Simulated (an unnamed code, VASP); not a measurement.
# LaSc: VASP beside the unnamed code

```
Sc La
1.0
     3.40523    0.00000    0.00000
    -1.70261    2.94901    0.00000
     0.00000    0.00000   10.61952
Sc La
2 2
Direct
  0.33333 0.66667 0.25000
  0.66667 0.33333 0.75000
  0.00000 0.00000 0.00000
  0.00000 0.00000 0.50000
```

Alike in both runs: functional LDA; k mesh 6 × 6 × 2; no spin polarisation.

The unnamed code relaxed the structure, and its values are those at the end. VASP's run is a single point on that final structure, the one shown.

```csv
,VASP,unnamed code
version,VASP 6.6.1,unnamed code
potentials or method,"VASP PAW LDA potentials, release 64 (Sc_sv, La)",PAW plane waves
plane-wave cutoff (eV),520,420
occupations,"fermi-dirac, width 0.1 eV",fermi-dirac
valence electrons in the cell,44,44
```

|  | VASP | unnamed code | unnamed code less VASP |
| --- | --- | --- | --- |
| gap on the k mesh at the Fermi level (eV) | none | none | - |
| pressure (GPa) | 0.0 | 0.0 | +0.01 |

LDA's correlation is that of Perdew and Zunger in VASP and of Perdew and Wang (1992) in the unnamed code. A gap of «none» marks a metal or a gap that the smearing closes. The unnamed code's warnings: structure snapped to symmetry.

Spin-orbit coupling is off throughout.

Cost of the runs:

- unnamed code: 17 s of wall time on 1 thread of an AMD EPYC 9R45 (Zen 5), started by `dft run input.yaml --threads 1 --pin off --max-ram 2560MiB --backend cpu --events-out ev --progress --plain --runs-dir out`.

Each run was timed once on a shared host, so it is rough. The unnamed code's time covers its whole relaxation, of 11 steps. The unnamed code was a development build. These times show the scale of the cost.
